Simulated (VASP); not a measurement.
# Cr (Pm-3m) in VASP: notebook, part 2 of 3

VASP 6.6.1.

## Step 3: Relaxation of cell and atoms, LDA

This run uses another cell than the first one, of 12.95 Å³/atom, 0.973 times its volume.

The input, INCAR:

```
SYSTEM = Cr
ALGO = Normal ; EDIFF = 1E-6
EDIFFG = -0.01 ; ENCUT = 600
GGA = CA ; IBRION = 2
ISIF = 3 ; ISMEAR = -1
LASPH = .True. ; LCHARG = .False.
LREAL = .False. ; LWAVE = .False.
NELM = 60 ; NSW = 80
PREC = Accurate ; SIGMA = 0.1
```

The input, KPOINTS:

```
k-points
0
Gamma
  13 13 13
  0 0 0
```

The input, POSCAR:

```
Cr
1.0
    2.3484326893      0.0000000000      0.0000000000
    0.0000000000      2.3484326893      0.0000000000
    0.0000000000      0.0000000000      2.3484326893
Cr
1
Direct
    0.0000000000      0.0000000000      0.0000000000
```

Potentials or basis: VASP PAW LDA potentials, release 64 (Cr_pv).

On the command line:

```bash
$ cat potpaw_LDA.64/Cr_pv/POTCAR > POTCAR
$ mpirun -np 1 vasp_std > vasp.out
```

OUTCAR:

```text
SYSTEM = Cr
   EDIFF = 1E-6
   EDIFFG = -0.01
   ENCUT = 600
   GGA = CA
   IBRION = 2
   ISIF = 3
   ISMEAR = -1
   LASPH = .True.
   LREAL = .False.
   NELM = 60
   NSW = 80
   PREC = Accurate

 ion  position               nearest neighbor table
   1  0.000  0.000  0.000-

  LATTYP: Found a simple cubic cell.
 ALAT       =     2.3484326893

  Lattice vectors:

 A1 = (   2.3484326893,   0.0000000000,   0.0000000000)
 A2 = (   0.0000000000,   2.3484326893,   0.0000000000)
 A3 = (   0.0000000000,   0.0000000000,   2.3484326893)

Analysis of symmetry for initial positions (statically):
=====================================================================
 Subroutine PRICEL returns:
 Original cell was already a primitive cell.

 Routine SETGRP: Setting up the symmetry group for a
 simple cubic supercell.

 Subroutine GETGRP returns: Found 48 space group operations
 (whereof 48 operations were pure point group operations)
 out of a pool of 48 trial point group operations.

The static configuration has the point symmetry O_h .

Analysis of symmetry for dynamics (positions and initial velocities):
=====================================================================
 Subroutine PRICEL returns:
 Original cell was already a primitive cell.

 Routine SETGRP: Setting up the symmetry group for a
 simple cubic supercell.

 Subroutine GETGRP returns: Found 48 space group operations
 (whereof 48 operations were pure point group operations)
 out of a pool of 48 trial point group operations.

The dynamic configuration has the point symmetry O_h .

 Subroutine INISYM returns: Found 48 space group operations
 (whereof 48 operations are pure point group operations),
 and found     1 'primitive' translations

----------------------------------------------------------------------------------------

                                     Primitive cell

  volume of cell :      12.9519

  direct lattice vectors                    reciprocal lattice vectors
     2.348432689  0.000000000  0.000000000     0.425815909  0.000000000  0.000000000
     0.000000000  2.348432689  0.000000000     0.000000000  0.425815909  0.000000000
     0.000000000  0.000000000  2.348432689     0.000000000  0.000000000  0.425815909
[... 93 lines left out ...]
   NELECT =      12.0000    total number of electrons
   NUPDOWN=      -1.0000    fix difference up-down
   EMIN   =  10.00;   EMAX   =-10.00  energy-range for DOS
   EFERMI =   0.00;   METHOD = LEGACY
   ISMEAR =    -1;   SIGMA  =   0.10  broadening in eV -4-tet -1-fermi 0-gaus
   EFERMI_NEDOS =   21; number of points for ismear=-14 and -15
   IALGO  =     38    algorithm
   IMIX   =      4    mixing-type and parameters
     AMIX     =   0.40;   BMIX     =  1.00
     AMIX_MAG =   1.60;   BMIX_MAG =  1.00
  volume/ion in A,a.u.               =      12.95        87.40
  Fermi-wavevector in a.u.,A,eV,Ry     =   1.595967  3.015940 34.655527  2.547109
  Thomas-Fermi vector in A             =   2.693803
   LORBIT       =      0    0 simple, 1 ext, 2 COOP (PROOUT), +10 PAW based schemes
   GGA     = CA    functional components
   LHFCALC =     F    Hartree Fock is set to
   AEXX    =    0.0000 exact exchange contribution
   IVDW    =     0    specifies the selected vdW correction
   LEPSILON=     F    determine dielectric tensor
   LRPA    =     F    only Hartree local field effects (RPA)
 conjugate gradient relaxation of ions
 non-spin polarized calculation
  energy-cutoff  :      600.00
  volume of cell :       12.95
 maximum number of plane-waves:       449
 NGX is ok and might be reduce to    20
   NGX =  9   NGY =  9   NGZ =  9

--------------------------------------- Ionic step        1  -------------------------------------------

 number of electron      12.0000009 magnetization

 Free energy of the ion-electron system (eV)
  ---------------------------------------------------
  ext. energy  EPLUGINS =         0.00000000
  ---------------------------------------------------
  free energy    TOTEN  =        -9.56869746 eV

  energy without entropy =       -9.53102196  energy(sigma->0) =       -9.54985971

 E-fermi :   9.2873     XC(G=0): -13.2117

 val. band max:        9.2257955048   @ k =   0.4615   0.3846   0.1538
 cond. band min:       9.3380183760   @ k =   0.3846   0.3077   0.1538
 fundamental gap:      0.1122228712
 Fermi energy:         9.2873250998

 k-point     1 :       0.0000    0.0000    0.0000
  band No.  band energies     occupation
      1     -32.8566      2.00000
      2     -32.8566      2.00000
      3     -32.8566      2.00000
      4       2.0624      2.00000
      5       6.1800      2.00000
      6       6.1800      2.00000
      7      11.6772      0.00000
      8      11.6772      0.00000
      9      11.6772      0.00000
     10      15.0234      0.00000
[... 403 lines left out ...]
--------------------------------------- Ionic step        4  -------------------------------------------

 number of electron      11.9999995 magnetization

 Free energy of the ion-electron system (eV)
  ---------------------------------------------------
  ext. energy  EPLUGINS =         0.00000000
  ---------------------------------------------------
  free energy    TOTEN  =        -9.62550613 eV

  energy without entropy =       -9.59314101  energy(sigma->0) =       -9.60932357

 E-fermi :  10.4314     XC(G=0): -13.6916

 val. band max:       10.3494387687   @ k =   0.4615   0.3846   0.1538
 cond. band min:      10.4896855158   @ k =   0.3846   0.3077   0.1538
 fundamental gap:      0.1402467471
 Fermi energy:        10.4314363811

 k-point     1 :       0.0000    0.0000    0.0000
  band No.  band energies     occupation
      1     -31.6011      2.00000
      2     -31.6011      2.00000
      3     -31.6011      2.00000
      4       2.9091      2.00000
      5       6.9590      2.00000
      6       6.9590      2.00000
      7      13.1146      0.00000
      8      13.1146      0.00000
      9      13.1146      0.00000
     10      16.2387      0.00000
[... 327 lines left out ...]
  FREE ENERGIE OF THE ION-ELECTRON SYSTEM (eV)
  ---------------------------------------------------
  free  energy   TOTEN  =        -9.6255061332 eV

  energy  without entropy=       -9.5931410143  energy(sigma->0) =       -9.60932357

 reached required accuracy - stopping structural energy minimisation
```

OSZICAR:

```text
N       E                     dE             d eps       ncg     rms          rms(c)
DAV:   1     0.840720038919E+02    0.84072E+02   -0.79357E+03  1688   0.154E+03
DAV:   2    -0.896997162911E+01   -0.93042E+02   -0.90021E+02  1686   0.338E+02
DAV:   3    -0.107182014017E+02   -0.17482E+01   -0.17102E+01  1806   0.555E+01
DAV:   4    -0.107430765672E+02   -0.24875E-01   -0.24838E-01  2090   0.551E+00
[... 28 lines left out ...]
DAV:   1    -0.962663255493E+01   -0.11680E-02   -0.23346E-02  1692   0.271E+00    0.270E-01
DAV:   2    -0.962554265652E+01    0.10899E-02   -0.61491E-03  1702   0.110E+00    0.440E-02
DAV:   3    -0.962551689533E+01    0.25761E-04   -0.39531E-05  1750   0.100E-01    0.255E-02
DAV:   4    -0.962550620640E+01    0.10689E-04   -0.14232E-05  1706   0.424E-02    0.411E-03
DAV:   5    -0.962550613316E+01    0.73247E-07   -0.25784E-07   940   0.836E-03
   4 F= -.96255061E+01 E0= -.96093236E+01  d E =-.568087E-01
```

Wall time 40 s (1 thread of Intel Xeon 8259CL, shared host); peak memory 0.13 GiB.

What came out:

```
Free energy                            : -9.6255 eV
Relaxed volume                         : 11.90 Å³/atom
Relaxed cell                           : a = 2.283 Å, b = 2.283 Å, c = 2.283 Å, α = 90.00°, β = 90.00°, γ = 90.00°
Space group after relaxing (to 0.05 Å) : Pm-3m (No. 221)
Energy gained by relaxing              : 56.8 meV/atom
Ionic steps                            : 4
Pressure after relaxing                : 0.1 GPa
Band gap on the k mesh                 : zero (band 6 reaches 11.52 eV, above the bottom of band 7 at 9.92 eV)
```

Step by step:
| step | energy change (eV) | largest force (eV/Å) | pressure (GPa) | volume (Å³) |
| --- | --- | --- | --- | --- |
| 1 | 0.0000 | 0.0000 | -16.11 | 12.95 |
| 2 | 0.0556 | 0.0000 | 31.95 | 10.66 |
| 3 | -0.0568 | 0.0000 | -0.64 | 11.93 |
| 4 | -0.0568 | 0.0000 | 0.08 | 11.90 |

Final structure:
```
Cr
1.0
     2.28311    0.00000    0.00000
     0.00000    2.28311    0.00000
     0.00000    0.00000    2.28311
Cr
1
Direct
  0.00000 0.00000 0.00000
```

Levels at points of the mesh, in eV from the Fermi level:
| k point | band 2 | band 3 | band 4 | band 5 | band 6 | band 7 | band 8 | band 9 | band 10 |
| --- | --- | --- | --- | --- | --- | --- | --- | --- | --- |
| (0.00, 0.00, 0.00) | -42.03 | -42.03 | -7.52 | -3.47 | -3.47 | 2.68 | 2.68 | 2.68 | 5.81 |

Caveat: the run has no spin polarisation. Spin polarisation is off, so any magnetic state and its effect on volume and gap are missing.

(Continued in part 3 of 3.)
